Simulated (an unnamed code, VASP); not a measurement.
## One calculation of Al2Cu, two programs

Contents of INCAR:

```
PREC = Accurate
ENCUT = 520
EDIFF = 1E-6
ISMEAR = 0
SIGMA = 0.15
LREAL = F
LASPH = T
NELM = 80
ALGO = Fast
ISIF = 2
LWAVE = F
LCHARG = T
GGA = PE
LELF = T
LVHAR = T
NBANDS = 16
```

KPOINTS

```
Automatic mesh
0
Gamma
  10 10 14
```

POSCAR

```
Al2Cu
1.0
    4.1211626268      0.0000000000      0.0000000000
    0.0000000000      4.1211626268      0.0000000000
    0.0000000000      0.0000000000      3.0386000000
Al Cu
2 1
Direct
    0.5000000000      0.0000000000      0.5000000000
    0.0000000000      0.5000000000      0.5000000000
    0.0000000000      0.0000000000      0.0000000000
```

Input for the unnamed code:

```yaml
crystal:
  lattice:
    - [4.1211626268, 0.0, 0.0]
    - [0.0, 4.1211626268, 0.0]
    - [0.0, 0.0, 3.0386]
  atoms:
    - { symbol: Al, position: [0.5, 0.0, 0.5] }
    - { symbol: Al, position: [0.0, 0.5, 0.5] }
    - { symbol: Cu, position: [0.0, 0.0, 0.0] }
basis:
  ecutwfc: 520.0
kpoints:
  mp_grid: { grid: [10, 10, 14] }
hamiltonian:
  xc: pbe
  pseudopotentials: { kind: paw, paw: { folder: soft_1 } }
scf:
  occupations: { method: gaussian, width: 0.15 }
output:
  forces: true
  stress: true
  eigenvalues: true
```

Alike in both runs: task single point; functional PBE; k mesh 10 × 10 × 14; occupations gaussian, width 0.15 eV; no spin polarisation.

|  | VASP | unnamed code |
| --- | --- | --- |
| version | VASP 6.6.1 | unnamed code |
| potentials or method | VASP PAW PBE potentials, release 64 (Al, Cu) | scalar-relativistic, plane waves, PAW |
| plane-wave cutoff (eV) | 520 | 520 |
| valence electrons in the cell | 17 | 25 |

|  | VASP | unnamed code | unnamed code less VASP |
| --- | --- | --- | --- |
| gap on the k mesh at the Fermi level (eV) | none | none | - |
| pressure (GPa) | -3.9 | -3.9 | 0.00 |
| traceless stress, the component that is largest in VASP (GPa) | -2.60 | -2.64 | -0.032 |

A gap of «none» marks a metal or a gap that the smearing closes. VASP's potentials hold 17 valence electrons a cell and the unnamed code's 25, so a difference there can come from the potentials and not from the codes.

Run times:

|  | unnamed code | VASP |
| --- | --- | --- |
| wall time | 12 s | not given |
| run on | 2 threads | 1 core |
| processor | Arm Neoverse N1 | Intel Xeon Platinum 8559C (Emerald Rapids) |
| launch command | `dft run input.yaml --threads 2 --pin off --max-ram 4096MiB --backend cpu --events-out ev --progress --plain --runs-dir out` | `mpirun -np 1 vasp_std > vasp.out` |

Each time is that of a single run on a host shared with other jobs, which can slow it. A time includes anything else that the run computed. The unnamed code was a development build. These times show the scale of the cost.
